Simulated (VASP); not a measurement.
# Al (Fm-3m) in VASP: single point with PBE

Aim: the single point of Al with PBE.

Everything below comes from runs of VASP 6.6.1. Logs are shortened: lines on timing, memory, paths and dates and some standing lists are left out, and cuts for length are marked.

## (1) The cell of the first run

It takes space group Fm-3m (No. 225, cubic). Conventional cell: a = 4.041 Å, b = 4.041 Å, c = 4.041 Å, α = 90.00°, β = 90.00°, γ = 90.00°. Within 3.8 Å of Al (site symmetry m-3m) lie 12 Al at 2.86 Å.

## (2) Single point, PBE

Contents of INCAR:

```
PREC = Accurate ; ENCUT = 500
EDIFF = 1E-6 ; ISMEAR = 0
SIGMA = 0.1 ; LREAL = False
LASPH = True ; NELM = 120
ALGO = Normal ; ISIF = 2
LWAVE = False ; LCHARG = True
GGA = PE ; LELF = True
LVHAR = True ; NBANDS = 8
GGA_COMPAT = False
```

Contents of KPOINTS:

```
regular mesh
0
Gamma
  18 18 18
```

Contents of POSCAR:

```
Al
1.0
    0.0000000000      2.0204029285      2.0204029285
    2.0204029285      0.0000000000      2.0204029285
    2.0204029285      2.0204029285      0.0000000000
Al
1
Direct
    0.0000000000      0.0000000000      0.0000000000
```

Potentials or basis: VASP PAW PBE potentials, release 64 (Al).

Started as:

```console
$ cat potpaw_PBE.64/Al/POTCAR > POTCAR
$ mpirun -np 1 vasp_std > vasp.out
```

OUTCAR:

```text
PREC = Accurate
   ENCUT = 500
   EDIFF = 1E-6
   ISMEAR = 0
   LREAL = False
   LASPH = True
   NELM = 120
   ISIF = 2
   GGA = PE

 ion  position               nearest neighbor table
   1  0.000  0.000  0.000-

  LATTYP: Found a face centered cubic cell.
 ALAT       =     4.0408058570

  Lattice vectors:

 A1 = (   0.0000000000,   2.0204029285,   2.0204029285)
 A2 = (   2.0204029285,   0.0000000000,   2.0204029285)
 A3 = (   2.0204029285,   2.0204029285,   0.0000000000)

Analysis of symmetry for initial positions (statically):
=====================================================================
 Subroutine PRICEL returns:
 Original cell was already a primitive cell.

 Routine SETGRP: Setting up the symmetry group for a
 face centered cubic supercell.

 Subroutine GETGRP returns: Found 48 space group operations
 (whereof 48 operations were pure point group operations)
 out of a pool of 48 trial point group operations.

The static configuration has the point symmetry O_h .

Analysis of symmetry for dynamics (positions and initial velocities):
=====================================================================
 Subroutine PRICEL returns:
 Original cell was already a primitive cell.

 Routine SETGRP: Setting up the symmetry group for a
 face centered cubic supercell.

 Subroutine GETGRP returns: Found 48 space group operations
 (whereof 48 operations were pure point group operations)
 out of a pool of 48 trial point group operations.

The dynamic configuration has the point symmetry O_h .

 Subroutine INISYM returns: Found 48 space group operations
 (whereof 48 operations are pure point group operations),
 and found     1 'primitive' translations

----------------------------------------------------------------------------------------

                                     Primitive cell

  volume of cell :      16.4947

  direct lattice vectors                    reciprocal lattice vectors
     0.000000000  2.020402928  2.020402928    -0.247475389  0.247475389  0.247475389
     2.020402928  0.000000000  2.020402928     0.247475389 -0.247475389  0.247475389
     2.020402928  2.020402928  0.000000000     0.247475389  0.247475389 -0.247475389

  length of vectors
     2.857281223  2.857281223  2.857281223     0.428639947  0.428639947  0.428639947

  position of ions in fractional coordinates (direct lattice)
     0.000000000  0.000000000  0.000000000

  ion indices of the primitive-cell ions
   primitive index   ion index
                 1           1

----------------------------------------------------------------------------------------

 KPOINTS: regular mesh

Automatic generation of k-mesh.
 Grid dimensions read from file:
 generate k-points for:   18   18   18

 Generating k-lattice:

  Cartesian coordinates                     Fractional coordinates (reciprocal lattice)
    -0.013748633  0.013748633  0.013748633     0.055555556  0.000000000  0.000000000
     0.013748633 -0.013748633  0.013748633     0.000000000  0.055555556  0.000000000
     0.013748633  0.013748633 -0.013748633     0.000000000  0.000000000  0.055555556

  Length of vectors
     0.023813330  0.023813330  0.023813330

  Shift w.r.t. Gamma in fractional coordinates (k-lattice)
     0.000000000  0.000000000  0.000000000

 Subroutine IBZKPT returns following result:
 ===========================================

 Found    195 irreducible k-points:

 Following reciprocal coordinates:
            Coordinates               Weight
  0.000000  0.000000  0.000000      1.000000
  0.055556  0.000000  0.000000      8.000000
  0.111111  0.000000  0.000000      8.000000
  0.166667  0.000000  0.000000      8.000000
  0.222222  0.000000  0.000000      8.000000
  0.277778  0.000000  0.000000      8.000000
[... 16 lines left out ...]
 -0.277778  0.055556  0.000000     24.000000
 -0.222222  0.055556  0.000000     24.000000
 [... further k-points ...]
   k-points           NKPTS =    195   k-points in BZ     NKDIM =    195   number of bands    NBANDS=      8
   number of dos      NEDOS =    301   number of ions     NIONS =      1
   total plane-waves  NPLWV =  13824
   dimension x,y,z NGX =    24 NGY =   24 NGZ =   24
   dimension x,y,z NGXF=    48 NGYF=   48 NGZF=   48
   ions per type =               1
   NGX,Y,Z   is equivalent  to a cutoff of  13.96, 13.96, 13.96 a.u.
   NGXF,Y,Z  is equivalent  to a cutoff of  27.93, 27.93, 27.93 a.u.
 SYSTEM =  unknown system
   PREC   = accura    normal or accurate (medium, high low for compatibility)
   ISTART =      0    job   : 0-new  1-cont  2-samecut
   ICHARG =      2    charge: 1-file 2-atom 10-const
   ISPIN  =      1    spin polarized calculation?
   LNONCOLLINEAR =      F non collinear calculations
   LSORBIT =      F    spin-orbit coupling
   LASPH  =      T    aspherical Exc in radial PAW
   ENCUT  =  500.0 eV  36.75 Ry    6.06 a.u.   5.21  5.21  5.21*2*pi/ulx,y,z
   NELM   =    120;   NELMIN=  2; NELMDL= -5     # of ELM steps
   EDIFF  = 0.1E-05   stopping-criterion for ELM
   LREAL  =      F    real-space projection
[... 7 lines left out ...]
   TEBEG  =    0.0;   TEEND  =   0.0 temperature during run
   PSTRESS=    0.0 pullay stress
   NELECT =       3.0000    total number of electrons
   NUPDOWN=      -1.0000    fix difference up-down
   EMIN   =  10.00;   EMAX   =-10.00  energy-range for DOS
   EFERMI =   0.00;   METHOD = LEGACY
   ISMEAR =     0;   SIGMA  =   0.10  broadening in eV -4-tet -1-fermi 0-gaus
   EFERMI_NEDOS =   21; number of points for ismear=-14 and -15
   IALGO  =     38    algorithm
   IMIX   =      4    mixing-type and parameters
     AMIX     =   0.40;   BMIX     =  1.00
     AMIX_MAG =   1.60;   BMIX_MAG =  1.00
  volume/ion in A,a.u.               =      16.49       111.31
  Fermi-wavevector in a.u.,A,eV,Ry     =   0.927543  1.752802 11.705575  0.860336
  Thomas-Fermi vector in A             =   2.053624
   LORBIT       =      0    0 simple, 1 ext, 2 COOP (PROOUT), +10 PAW based schemes
   GGA     = PE    functional components
   LHFCALC =     F    Hartree Fock is set to
   AEXX    =    0.0000 exact exchange contribution
   IVDW    =     0    specifies the selected vdW correction
   LEPSILON=     F    determine dielectric tensor
   LRPA    =     F    only Hartree local field effects (RPA)
 non-spin polarized calculation
 Gauss-broadening in eV      SIGMA  =   0.10
  energy-cutoff  :      500.00
  volume of cell :       16.49
 maximum number of plane-waves:       444
 NGX is ok and might be reduce to    24

 number of electron       3.0000000 magnetization

 Free energy of the ion-electron system (eV)
  ---------------------------------------------------
  ext. energy  EPLUGINS =         0.00000000
  ---------------------------------------------------
  free energy    TOTEN  =        -3.74452416 eV

  energy without entropy =       -3.74159756  energy(sigma->0) =       -3.74306086

 E-fermi :   7.9948     XC(G=0): -10.1977

 val. band max:        7.9882799441   @ k =  -0.2778   0.2778   0.0556
 cond. band min:       7.9954105707   @ k =  -0.2778   0.5000   0.2222
 fundamental gap:      0.0071306267
 Fermi energy:         7.9948145854

 k-point     1 :       0.0000    0.0000    0.0000
  band No.  band energies     occupation
      1      -3.1330      2.00000
      2      20.6247      0.00000
      3      20.6247      0.00000
      4      20.6247      0.00000
      5      22.1190      0.00000
      6      22.1190      0.00000
      7      22.1190      0.00000
      8      24.4718      0.00000

 k-point     2 :       0.0556    0.0000    0.0000
  band No.  band energies     occupation
      1      -3.0491      2.00000
      2      19.1071      0.00000
      3      20.3129      0.00000
      4      20.3129      0.00000
      5      22.5616      0.00000
      6      22.5616      0.00000
      7      22.6936      0.00000
      8      25.3552      0.00000

 k-point     3 :       0.1111    0.0000    0.0000
  band No.  band energies     occupation
      1      -2.7976      2.00000
      2      16.8841      0.00000
      3      19.8014      0.00000
      4      19.8014      0.00000
      5      22.7565      0.00000
      6      23.4349      0.00000
      7      23.4349      0.00000
      8      25.9242      0.00000

 k-point     4 :       0.1667    0.0000    0.0000
  band No.  band energies     occupation
      1      -2.3795      2.00000
      2      14.6467      0.00000
      3      19.3558      0.00000
      4      19.3558      0.00000
      5      22.5941      0.00000
      6      24.0387      0.00000
      7      24.0387      0.00000
      8      25.2795      0.00000

 k-point     5 :       0.2222    0.0000    0.0000
  band No.  band energies     occupation
      1      -1.7961      2.00000
      2      12.4853      0.00000
      3      19.0285      0.00000
      4      19.0285      0.00000
      5      22.4235      0.00000
      6      23.2663      0.00000
      7      23.2663      0.00000
      8      26.2176      0.00000
[... 177 lines left out ...]
 k-point    22 :      -0.3333    0.0556    0.0000
  band No.  band energies     occupation
      1       0.2681      2.00000
      2       7.9512      1.46237
      3      17.1109      0.00000
      4      19.9209      0.00000
      5      20.0970      0.00000
      6      21.4705      0.00000
      7      23.0015      0.00000
      8      25.8848      0.00000

 k-point    23 :      -0.2778    0.0556    0.0000
  band No.  band energies     occupation
      1      -0.6915      2.00000
      2       9.8365      0.00000
      3      17.1284      0.00000
      4      20.0000      0.00000
      5      20.8998      0.00000
      6      22.3350      0.00000
      7      22.9539      0.00000
      8      26.6755      0.00000

 k-point    24 :      -0.2222    0.0556    0.0000
  band No.  band energies     occupation
      1      -1.4915      2.00000
      2      11.8452      0.00000
      3      17.2904      0.00000
      4      20.1425      0.00000
      5      21.8884      0.00000
      6      22.9393      0.00000
      7      23.3867      0.00000
      8      25.5893      0.00000

 [... further k-points ...]

------------------------ aborting loop because EDIFF is reached ----------------------------------------

  FORCE on cell =-STRESS in cart. coord.  units (eV):
  Direction    XX          YY          ZZ          XY          YZ          ZX
  --------------------------------------------------------------------------------------
  -------------------------------------------------------------------------------------
  Total       -0.0008624     -0.0008624     -0.0008624      0.0000000      0.0000000     -0.0000000
  in kB       -0.0837635     -0.0837635     -0.0837635      0.0000000      0.0000000     -0.0000000
  external PRESSURE =      -0.0837635 kB  Pullay stress =       0.0000000 kB

 VOLUME and BASIS-vectors are now :
 -----------------------------------------------------------------------------
  energy-cutoff  :      500.00
  volume of cell :       16.49
      direct lattice vectors                 reciprocal lattice vectors
     0.000000000  2.020402928  2.020402928    -0.247475389  0.247475389  0.247475389
     2.020402928  0.000000000  2.020402928     0.247475389 -0.247475389  0.247475389
     2.020402928  2.020402928  0.000000000     0.247475389  0.247475389 -0.247475389

 POSITION                                       TOTAL-FORCE (eV/Angst)
 -----------------------------------------------------------------------------------
      0.00000      0.00000      0.00000         0.000000      0.000000      0.000000
 -----------------------------------------------------------------------------------
    total drift:                               -0.000000     -0.000000     -0.000000

  FREE ENERGIE OF THE ION-ELECTRON SYSTEM (eV)
  ---------------------------------------------------
  free  energy   TOTEN  =        -3.7445241637 eV

  energy  without entropy=       -3.7415975650  energy(sigma->0) =       -3.74306086
```

Wall time 15 s (1 thread of Intel Xeon (Emerald Rapids), shared host); peak memory 0.14 GiB.

What came out:

- Free energy: -3.7445 eV
- Pressure: 0.0 GPa
- Band gap on the k mesh: zero (an odd number of electrons rules out a gap without spin polarisation)
